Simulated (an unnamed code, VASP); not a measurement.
Two plane-wave programs on CaZr2N3

```xyz
6
Lattice="5.7785 0.0000 0.0000 -2.8892 5.0043 0.0000 0.0000 0.0000 2.9744" Properties=species:S:1:pos:R:3 pbc="T T T"
Ca    0.0000    0.0000    0.0000
Zr    0.0000    3.3362    0.0000
Zr    2.8892    1.6681    0.0000
N     2.8892    0.0000    1.4872
N     1.4446    2.5022    1.4872
N    -1.4446    2.5022    1.4872
```

Change from the starting cell: species swapped into the SmAl3Pd2 type (P6/mmm, No. 191).

Alike in both runs: functional PBE; k mesh 6 × 6 × 12; occupations gaussian, width 0.1 eV; no spin polarisation.

The unnamed code relaxed the structure, and its values are those at the end. VASP's run is a single point on that final structure, the one shown.

```csv
,VASP,unnamed code
version,VASP 6.6.1,unnamed code
potentials or method,"VASP PAW PBE potentials, release 64 (Ca_sv, Zr_sv, N)","scalar-relativistic, plane waves, PAW"
plane-wave cutoff (eV),520,420
valence electrons in the cell,49,49
```

|  | VASP | unnamed code | unnamed code less VASP |
| --- | --- | --- | --- |
| gap on the k mesh at the Fermi level (eV) | none | none | - |
| pressure (GPa) | 0.2 | 0.0 | -0.17 |

A gap of «none» marks a metal or a gap that the smearing closes. The functional is the same, so the differences come from potentials, cutoffs and numerics.

Run times:

- unnamed code: 29 s of wall time on 1 thread of an AMD EPYC 7R43 (Zen 3), started by `dft run input.yaml --threads 1 --pin off --max-ram 2560MiB --backend cpu --events-out ev --progress --plain --runs-dir out`.

Each time is that of a single run on a host shared with other jobs, which can slow it. The unnamed code's time covers its whole relaxation, of 4 steps. The unnamed code was a development build. These times show the scale of the cost.
